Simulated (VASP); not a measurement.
The system is CsH6.

```
Cs H
1.0
     5.63066    0.02833   -0.00264
    -2.79079    4.79934   -0.10589
    -0.00314   -0.14707    6.66074
Cs H
1 6
Cartesian
  -0.0683 -0.0218 3.3074
  1.3759 2.4165 0.3500
  -1.3801 2.3981 0.3565
  0.0863 4.7116 0.2515
  -1.4252 2.2503 6.1872
  0.0621 4.6764 6.2016
  1.4364 2.3082 6.2296
```

| Item | Value |
| --- | --- |
| Program | VASP 6.6.1 |
| Task | relaxation of cell and atoms |
| Functional | PBE |
| Potentials or basis | VASP PAW PBE potentials, release 64 (Cs_sv, H) |
| Cutoff | 600 eV |
| k mesh | 6 × 6 × 4 |
| Occupations | gaussian, width 0.1 eV |
| Spin | no spin polarisation |

At the start: pressure -0.3 GPa; volume 25.78 Å³/atom.

Where does the relaxation end?

Over 25 steps the energy falls by 15.0 meV/atom and the volume is 25.28 Å³/atom (-1.9 %); space group P1 (No. 1, to 0.1 Å) before and after.

Step by step:
| step | energy change (eV) | largest force (eV/Å) | pressure (GPa) | volume (Å³) |
| --- | --- | --- | --- | --- |
| 1 | 0.0000 | 1.7049 | -0.33 | 180.43 |
| 2 | 0.2307 | 4.3502 | 0.72 | 179.04 |
| 3 | -0.0992 | 0.2676 | -0.11 | 179.91 |
| 4 | -0.0992 | 0.2525 | -0.11 | 179.92 |
| 5 | -0.0949 | 0.5217 | 0.19 | 179.49 |
| 6 | -0.1013 | 0.0421 | 0.00 | 179.76 |
| 7 | -0.1015 | 0.0497 | -0.02 | 179.74 |
| 8 | -0.1015 | 0.0450 | -0.02 | 179.74 |
| 9 | -0.1016 | 0.0433 | -0.02 | 179.70 |
| 10 | -0.1019 | 0.0405 | -0.02 | 179.59 |
| 11 | -0.1024 | 0.0376 | -0.02 | 179.37 |
| 12 | -0.1034 | 0.0590 | -0.03 | 178.92 |
| 13 | -0.1045 | 0.1081 | -0.04 | 178.02 |
| 14 | -0.1047 | 0.0689 | -0.03 | 177.92 |
| 15 | -0.1050 | 0.0420 | 0.01 | 177.66 |
| 16 | -0.1050 | 0.0409 | 0.01 | 177.61 |
| 17 | -0.1051 | 0.0378 | 0.01 | 177.47 |
| 18 | -0.1051 | 0.0666 | 0.00 | 177.18 |
| 19 | -0.1051 | 0.0489 | 0.01 | 177.29 |
| 20 | -0.1052 | 0.0437 | 0.00 | 177.24 |
| 21 | -0.1053 | 0.0287 | -0.01 | 177.10 |
| 22 | -0.1052 | 0.0728 | -0.03 | 176.80 |
| 23 | -0.1053 | 0.0264 | -0.01 | 177.02 |
| 24 | -0.1053 | 0.0166 | -0.01 | 176.99 |
| 25 | -0.1053 | 0.0147 | 0.00 | 176.96 |

Final structure:
```xyz
7
Lattice="5.5571 -0.0148 -0.0009 -2.7912 4.8344 -0.0492 -0.0003 -0.0695 6.5976" Properties=species:S:1:pos:R:3 pbc="T T T"
Cs    5.5062   -0.0014    3.2786
H     1.3696    2.4021    0.3644
H    -1.3772    2.4195    0.3515
H     0.0079    4.8092    0.3334
H     4.1270    2.3369    6.1896
H     0.0187    4.7502    6.1706
H     1.4101    2.3189    6.2031
```

Caveat: an odd number of electrons without spin polarisation forces a metal; a magnetic or distorted state may lie lower.

Timing: the PBE cell relaxation behind this (7 atoms in its input) took 50 min (wall time) on one MPI rank of virtual AMD Turin. The command was `mpirun -np 1 vasp_std > vasp.out`. The host was shared with other jobs, which can slow a run.
